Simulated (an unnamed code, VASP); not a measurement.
## SiO2 in VASP and in the unnamed code

```
Si O
1.0
     4.97270    0.00000    0.00000
     0.00000    4.97270    0.00000
     0.00000    0.00000    6.85644
Si O
4 8
Direct
  0.30704 0.30704 0.00000
  0.19296 0.80704 0.25000
  0.69296 0.69296 0.50000
  0.80704 0.19296 0.75000
  0.23572 0.11921 0.18709
  0.38079 0.73572 0.43709
  0.76428 0.88079 0.68709
  0.61921 0.26428 0.93709
  0.73572 0.38079 0.56291
  0.88079 0.76428 0.31291
  0.26428 0.61921 0.06291
  0.11921 0.23572 0.81291
```

Change from the starting cell: z stretched by -1 %, ions relaxed.

Alike in both runs: functional PBE; k mesh 6 × 6 × 5; occupations fermi-dirac, width 0.02 eV; no spin polarisation.

The unnamed code relaxed the structure, and its values are those at the end. VASP's run is a single point on that final structure, the one shown.

|  | VASP | unnamed code |
| --- | --- | --- |
| version | VASP 6.6.1 | unnamed code |
| potentials or method | VASP PAW PBE potentials, release 64 (Si, O) | plane-wave PAW, scalar-relativistic |
| plane-wave cutoff (eV) | 520 | 420 |
| valence electrons in the cell | 64 | 64 |

VASP gave:

| Quantity | Value |
| --- | --- |
| gap on the k mesh at the Fermi level (eV) | 5.63 |
| pressure (GPa) | 1.5 |
| rms of the force components (eV/Å) | 0.006 |

Question: Which values does the unnamed code return?

Answer: gap on the k mesh at the Fermi level (eV): 5.63; pressure (GPa): 1.4; rms of the force components (eV/Å): 0.007.

The unnamed code's warnings: stress scf threshold loose.

Cost of the runs:

- unnamed code: 18 s of wall time on 4 threads of an Arm Neoverse V1, started by `dft run input.yaml --threads 4 --pin off --max-ram 8192MiB --backend cpu --events-out ev --progress --plain --runs-dir out`.

Each time is that of a single run on a host shared with other jobs, which can slow it. The unnamed code's time covers its whole relaxation, of 4 steps. The unnamed code was a development build.
